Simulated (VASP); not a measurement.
# Zn14SnS16 (a cell with a defect) in VASP: single point with PBE

Aim: the single point of Zn14SnS16 (a cell with a defect) with PBE.

All numbers are computed with VASP 6.6.1; they aren't measurements. Logs are shortened: lines on timing, memory, paths and dates and some standing lists are left out, and cuts for length are marked.

### 1 The cell of the first run

The cell holds a defect, 31 atoms: a = 9.429 Å, b = 9.429 Å, c = 9.429 Å, α = 109.47°, β = 109.47°, γ = 109.47°.

### 2 Single point, PBE

The input, INCAR:

```
SYSTEM = Zn14SnS16
PREC = Accurate ; ENCUT = 400
EDIFF = 1E-6 ; ISMEAR = -1
SIGMA = 0.01 ; LREAL = Auto
LASPH = .True. ; NELM = 120
ALGO = Normal ; ISIF = 2
LWAVE = .False. ; LCHARG = .False.
GGA = PE ; NBANDS = 160
GGA_COMPAT = .False.
```

The input, KPOINTS:

```
Automatic mesh
0
Gamma
  2 2 2
  0.5 0.5 0.5
```

The input, POSCAR:

```
Zn14SnS16
1.0
   -5.4436607500      5.4436607500     -5.4436607500
    5.4436607500      5.4436607500      5.4436607500
    5.4436607500     -5.4436607500     -5.4436607500
Sn Zn S
1 14 16
Direct
    0.0067165600      0.0052143600      0.0067657500
    0.0103088600      0.2744243900      0.7586278100
   -0.0025766200      0.5004175900      0.4880747500
   -0.0020032100      0.7406014300      0.2628030500
    0.2606575700      0.0002133900      0.7507169200
    0.2490952400      0.2482338100      0.5017785300
    0.2627605000      0.7406104300     -0.0019855000
    0.5015165600     -0.0081681500      0.5015601200
    0.5017244400      0.2481647100      0.2490994200
    0.4879975900      0.5003645400     -0.0025693500
    0.4901891700      0.7405151900      0.7299125200
    0.7506951600      0.0002026700      0.2606979800
    0.7586037600      0.2744436200      0.0103286100
    0.7384090800      0.4898777400      0.7384518500
    0.7298486800      0.7404488300      0.4901654600
    0.0007590400      0.0014967600      0.7434308400
    0.0001209300      0.2517822800      0.4994186400
    0.0112238600      0.5008501700      0.2504302300
   -0.0005344300      0.7405663500     -0.0005279400
    0.2501313600     -0.0003564900      0.4998093500
    0.2581058700      0.2641595500      0.2581059500
    0.2503884000      0.5008619600      0.0112394000
    0.2492761300      0.7489597600      0.7482347700
    0.4997736700     -0.0003910000      0.2501743400
    0.4993826900      0.2517606600      0.0001484200
    0.4985254500      0.5001061800      0.7490005600
    0.4902897000      0.7421362700      0.4903236900
    0.7433931200      0.0015220800      0.0008078500
    0.7497910400      0.2506870700      0.7498189100
    0.7489316000      0.5000517800      0.4985403900
    0.7482051900      0.7489226800      0.2492739100
```

Potentials or basis: VASP PAW PBE potentials, release 64 (Sn_d, Zn, S).

The run is started by

```
> cat potpaw_PBE.64/Sn_d/POTCAR potpaw_PBE.64/Zn/POTCAR potpaw_PBE.64/S/POTCAR > POTCAR
> mpirun -np 1 vasp_std > vasp.out
```

OUTCAR:

```text
SYSTEM = Zn14SnS16
   PREC = Accurate
   ENCUT = 400
   EDIFF = 1E-6
   ISMEAR = -1
   LREAL = Auto
   LASPH = .True.
   NELM = 120
   ISIF = 2
   GGA = PE

 ion  position               nearest neighbor table
   1  0.007  0.005  0.007-  21 2.39  19 2.45  28 2.45  16 2.45
   2  0.010  0.274  0.759-  22 2.27  17 2.35  29 2.36  16 2.50
   3  0.997  0.500  0.488-  18 2.29  30 2.38  17 2.39  23 2.39
   4  0.998  0.741  0.263-  18 2.27  31 2.34  20 2.36  19 2.49
   5  0.261  0.000  0.751-  25 2.33  23 2.33  20 2.33  16 2.43
   6  0.249  0.248  0.502-  20 2.34  17 2.35  26 2.35  21 2.38
[... 9 lines left out ...]
  16  0.001  0.001  0.743-   5 2.43   1 2.45  15 2.47   2 2.50
  17  0.000  0.252  0.499-  12 2.33   2 2.35   6 2.35   3 2.39
  18  0.011  0.501  0.250-  13 2.27   4 2.27   3 2.29
  19  0.999  0.741  0.999-  14 2.43   1 2.45   7 2.49   4 2.49
  20  0.250  1.000  0.500-   5 2.33   6 2.34   4 2.36   8 2.39
  21  0.258  0.264  0.258-   9 2.38   6 2.38   1 2.39
  22  0.250  0.501  0.011-   2 2.27   7 2.27  10 2.29
  23  0.249  0.749  0.748-   5 2.33   7 2.35  11 2.36   3 2.39
  24  0.500  1.000  0.250-  12 2.33   9 2.34   7 2.36   8 2.39
  25  0.499  0.252  0.000-   5 2.33  13 2.35   9 2.35  10 2.39
  26  0.499  0.500  0.749-  14 2.33   6 2.35  11 2.36  10 2.38
  27  0.490  0.742  0.490-  11 2.26  15 2.26   8 2.29
  28  0.743  0.002  0.001-  12 2.43   1 2.45  11 2.47  13 2.50
  29  0.750  0.251  0.750-  14 2.33  13 2.36   2 2.36   8 2.38
  30  0.749  0.500  0.499-  14 2.33   9 2.35  15 2.36   3 2.38
  31  0.748  0.749  0.249-  12 2.33   4 2.34  15 2.36  10 2.39

  LATTYP: Found a body centered cubic cell.
 ALAT       =    10.8873215000

  Lattice vectors:

 A1 = (  -5.4436607500,   5.4436607500,  -5.4436607500)
 A2 = (   5.4436607500,   5.4436607500,   5.4436607500)
 A3 = (   5.4436607500,  -5.4436607500,  -5.4436607500)

Analysis of symmetry for initial positions (statically):
=====================================================================
 Subroutine PRICEL returns:
 Original cell was already a primitive cell.

 Routine SETGRP: Setting up the symmetry group for a
 body centered cubic supercell.

 Subroutine GETGRP returns: Found  1 space group operations
 (whereof  1 operations were pure point group operations)
 out of a pool of 48 trial point group operations.

The static configuration has the point symmetry C_1 .

Analysis of symmetry for dynamics (positions and initial velocities):
=====================================================================
 Subroutine PRICEL returns:
 Original cell was already a primitive cell.

 Routine SETGRP: Setting up the symmetry group for a
 body centered cubic supercell.

 Subroutine GETGRP returns: Found  1 space group operations
 (whereof  1 operations were pure point group operations)
 out of a pool of 48 trial point group operations.

The dynamic configuration has the point symmetry C_1 .

 Subroutine INISYM returns: Found  1 space group operations
 (whereof  1 operations are pure point group operations),
 and found     1 'primitive' translations

----------------------------------------------------------------------------------------

                                     Primitive cell

  volume of cell :     645.2576

  direct lattice vectors                    reciprocal lattice vectors
    -5.443660750  5.443660750 -5.443660750     0.000000000  0.091849956 -0.091849956
     5.443660750  5.443660750  5.443660750     0.091849956  0.091849956  0.000000000
     5.443660750 -5.443660750 -5.443660750     0.091849956  0.000000000 -0.091849956

  length of vectors
     9.428696998  9.428696998  9.428696998     0.129895453  0.129895453  0.129895453

  position of ions in fractional coordinates (direct lattice)
     0.006716560  0.005214360  0.006765750
     0.010308860  0.274424390  0.758627810
     0.997423380  0.500417590  0.488074750
     0.997996790  0.740601430  0.262803050
     0.260657570  0.000213390  0.750716920
     0.249095240  0.248233810  0.501778530
[... 23 lines left out ...]
     0.748931600  0.500051780  0.498540390
     0.748205190  0.748922680  0.249273910

  ion indices of the primitive-cell ions
   primitive index   ion index
                 1           1
                 2           2
                 3           3
                 4           4
                 5           5
                 6           6
[... 23 lines left out ...]
                30          30
                31          31

----------------------------------------------------------------------------------------

 KPOINTS: Automatic mesh

Automatic generation of k-mesh.
 Grid dimensions read from file:
 generate k-points for:    2    2    2

 Generating k-lattice:

  Cartesian coordinates                     Fractional coordinates (reciprocal lattice)
     0.000000000  0.045924978 -0.045924978     0.500000000  0.000000000  0.000000000
     0.045924978  0.045924978  0.000000000     0.000000000  0.500000000  0.000000000
     0.045924978  0.000000000 -0.045924978     0.000000000  0.000000000  0.500000000

  Length of vectors
     0.064947727  0.064947727  0.064947727

  Shift w.r.t. Gamma in fractional coordinates (k-lattice)
     0.500000000  0.500000000  0.500000000

 Subroutine IBZKPT returns following result:
 ===========================================

 Found      4 irreducible k-points:

 Following reciprocal coordinates:
            Coordinates               Weight
  0.250000  0.250000  0.250000      2.000000
 -0.250000  0.250000  0.250000      2.000000
  0.250000 -0.250000  0.250000      2.000000
  0.250000  0.250000 -0.250000      2.000000
   k-points           NKPTS =      4   k-points in BZ     NKDIM =      4   number of bands    NBANDS=    160
   number of dos      NEDOS =    301   number of ions     NIONS =     31
   total plane-waves  NPLWV = 262144
   dimension x,y,z NGX =    64 NGY =   64 NGZ =   64
   dimension x,y,z NGXF=   128 NGYF=  128 NGZF=  128
   ions per type =               1  14  16
   NGX,Y,Z   is equivalent  to a cutoff of  11.28, 11.28, 11.28 a.u.
   NGXF,Y,Z  is equivalent  to a cutoff of  22.57, 22.57, 22.57 a.u.
 SYSTEM =  Zn14SnS16
   PREC   = accura    normal or accurate (medium, high low for compatibility)
   ISTART =      0    job   : 0-new  1-cont  2-samecut
   ICHARG =      2    charge: 1-file 2-atom 10-const
   ISPIN  =      1    spin polarized calculation?
   LNONCOLLINEAR =      F non collinear calculations
   LSORBIT =      F    spin-orbit coupling
   LASPH  =      T    aspherical Exc in radial PAW
   ENCUT  =  400.0 eV  29.40 Ry    5.42 a.u.  15.38 15.38 15.38*2*pi/ulx,y,z
   NELM   =    120;   NELMIN=  2; NELMDL= -5     # of ELM steps
   EDIFF  = 0.1E-05   stopping-criterion for ELM
   LREAL  =      T    real-space projection
   EDIFFG = 0.1E-04   stopping-criterion for IOM
   NSW    =      0    number of steps for IOM
   IBRION =     -1    ionic relax: 0-MD 1-quasi-New 2-CG
   NFREE  =      0    steps in history (QN), initial steepest desc. (CG)
   ISIF   =      2    stress and relaxation
   ISYM   =      2    0-nonsym 1-usesym 2-fastsym
   POTIM  = 0.5000    time-step for ionic-motion
   TEBEG  =    0.0;   TEEND  =   0.0 temperature during run
   PSTRESS=    0.0 pullay stress
   NELECT =     278.0000    total number of electrons
   NUPDOWN=      -1.0000    fix difference up-down
   EMIN   =  10.00;   EMAX   =-10.00  energy-range for DOS
   EFERMI =   0.00;   METHOD = LEGACY
   ISMEAR =    -1;   SIGMA  =   0.01  broadening in eV -4-tet -1-fermi 0-gaus
   EFERMI_NEDOS =   21; number of points for ismear=-14 and -15
   IALGO  =     38    algorithm
   IMIX   =      4    mixing-type and parameters
     AMIX     =   0.40;   BMIX     =  1.00
     AMIX_MAG =   1.60;   BMIX_MAG =  1.00
  volume/ion in A,a.u.               =      20.81       140.46
  Fermi-wavevector in a.u.,A,eV,Ry     =   1.236456  2.336563 20.800910  1.528824
  Thomas-Fermi vector in A             =   2.371064
   LORBIT       =      0    0 simple, 1 ext, 2 COOP (PROOUT), +10 PAW based schemes
   GGA     = PE    functional components
   LHFCALC =     F    Hartree Fock is set to
   AEXX    =    0.0000 exact exchange contribution
   IVDW    =     0    specifies the selected vdW correction
   LEPSILON=     F    determine dielectric tensor
   LRPA    =     F    only Hartree local field effects (RPA)
 non-spin polarized calculation
  energy-cutoff  :      400.00
  volume of cell :      645.26
 maximum number of plane-waves:     11800
 NGX is ok and might be reduce to    64
   NGX = 31   NGY = 31   NGZ = 31

 number of electron     277.9999930 magnetization

 Free energy of the ion-electron system (eV)
  ---------------------------------------------------
  ext. energy  EPLUGINS =         0.00000000
  ---------------------------------------------------
  free energy    TOTEN  =      -107.98139882 eV

  energy without entropy =     -107.98139882  energy(sigma->0) =     -107.98139882

 E-fermi :   2.3355     XC(G=0):  -9.4410

 val. band max:        2.0935929612   @ k =   0.2500   0.2500   0.2500
 cond. band min:       3.8741058196   @ k =   0.2500   0.2500   0.2500
 fundamental gap:      1.7805128584
 Fermi energy:         2.3355410755

 k-point     1 :       0.2500    0.2500    0.2500
  band No.  band energies     occupation
      1     -19.6771      2.00000
      2     -19.6769      2.00000
      3     -19.6641      2.00000
      4     -19.5915      2.00000
      5     -19.5842      2.00000
      6     -11.1028      2.00000
[... 143 lines left out ...]
    150       6.3387      0.00000
    151       6.3924      0.00000

 k-point     2 :      -0.2500    0.2500    0.2500
  band No.  band energies     occupation
      1     -19.6771      2.00000
      2     -19.6769      2.00000
      3     -19.6641      2.00000
      4     -19.5915      2.00000
      5     -19.5842      2.00000
      6     -11.1331      2.00000
[... 143 lines left out ...]
    150       6.6544      0.00000
    151       6.6951      0.00000

 k-point     3 :       0.2500   -0.2500    0.2500
  band No.  band energies     occupation
      1     -19.6771      2.00000
      2     -19.6769      2.00000
      3     -19.6641      2.00000
      4     -19.5915      2.00000
      5     -19.5842      2.00000
      6     -11.1335      2.00000
[... 143 lines left out ...]
    150       6.6114      0.00000
    151       6.7758      0.00000

 k-point     4 :       0.2500    0.2500   -0.2500
  band No.  band energies     occupation
      1     -19.6771      2.00000
      2     -19.6769      2.00000
      3     -19.6641      2.00000
      4     -19.5915      2.00000
      5     -19.5842      2.00000
      6     -11.1331      2.00000
[... 143 lines left out ...]
    150       6.6544      0.00000
    151       6.6952      0.00000
 [bands above 151 left out]

------------------------ aborting loop because EDIFF is reached ----------------------------------------

  FORCE on cell =-STRESS in cart. coord.  units (eV):
  Direction    XX          YY          ZZ          XY          YZ          ZX
  --------------------------------------------------------------------------------------
  -------------------------------------------------------------------------------------
  Total        1.5361544      1.5351672      1.4339627      0.0906394     -0.0022248     -0.0022471
  in kB        3.8142777      3.8118265      3.5605352      0.2250580     -0.0055241     -0.0055797
  external PRESSURE =       3.7288798 kB  Pullay stress =       0.0000000 kB

 VOLUME and BASIS-vectors are now :
 -----------------------------------------------------------------------------
  energy-cutoff  :      400.00
  volume of cell :      645.26
      direct lattice vectors                 reciprocal lattice vectors
    -5.443660750  5.443660750 -5.443660750     0.000000000  0.091849956 -0.091849956
     5.443660750  5.443660750  5.443660750     0.091849956  0.091849956  0.000000000
     5.443660750 -5.443660750 -5.443660750     0.091849956  0.000000000 -0.091849956

 POSITION                                       TOTAL-FORCE (eV/Angst)
 -----------------------------------------------------------------------------------
      0.02865      0.02812     -0.04501         0.001142      0.002473     -0.009407
      5.56747     -2.57972     -2.69196        -0.018397     -0.014164     -0.011280
     -0.04862      5.49682     -5.36244         0.006602     -0.007571     -0.001622
      0.02944      8.03373     -2.83178        -0.009686      0.017642      0.019582
      2.66888     -2.66656     -5.50442         0.012700     -0.012161      0.010706
      2.72682     -0.02422     -2.73620        -0.011490      0.007494      0.011190
[... 23 lines left out ...]
      1.35907      4.08516     -4.06870        -0.011417      0.020752     -0.007704
      1.36087      6.79289     -1.35306        -0.017077     -0.008605      0.001005
 -----------------------------------------------------------------------------------
    total drift:                               -0.001621     -0.000848     -0.003201

  FREE ENERGIE OF THE ION-ELECTRON SYSTEM (eV)
  ---------------------------------------------------
  free  energy   TOTEN  =      -107.9813988209 eV

  energy  without entropy=     -107.9813988209  energy(sigma->0) =     -107.98139882
```

Wall time 25 min (1 thread of Intel Xeon 8259CL, shared host); peak memory 0.66 GiB.

Results:

```yaml
Free_energy: -107.9814 eV
Pressure: 0.4 GPa
Largest_force: 0.076 eV/Å
Band_gap_on_the_k_mesh: 1.78 eV
```

Forces in eV/Å, atoms in the order of the input:
```
Sn   0.001  0.002 -0.009
Zn  -0.018 -0.014 -0.011
Zn   0.007 -0.008 -0.002
Zn  -0.010  0.018  0.020
Zn   0.013 -0.012  0.011
Zn  -0.011  0.007  0.011
Zn   0.017 -0.009  0.020
Zn   0.005  0.005  0.005
Zn   0.007 -0.011  0.011
Zn  -0.007  0.008 -0.003
Zn   0.017  0.009 -0.020
Zn  -0.012  0.013  0.010
Zn  -0.013 -0.019 -0.012
Zn   0.013  0.014 -0.009
Zn   0.010  0.017 -0.020
S   -0.028  0.030  0.053
S    0.013  0.011  0.000
S   -0.039  0.031 -0.044
S   -0.021 -0.023 -0.041
S   -0.016  0.018  0.003
S    0.055  0.053 -0.005
S    0.031 -0.040 -0.045
S   -0.008 -0.018  0.000
S    0.017 -0.015  0.003
S    0.011  0.014  0.000
S    0.019 -0.012 -0.008
S   -0.032 -0.031  0.041
S    0.030 -0.028  0.053
S   -0.020 -0.020 -0.006
S   -0.011  0.021 -0.008
S   -0.017 -0.009  0.001
```

Caveat: spin-orbit coupling is left out, which moves the levels of the heavy elements.
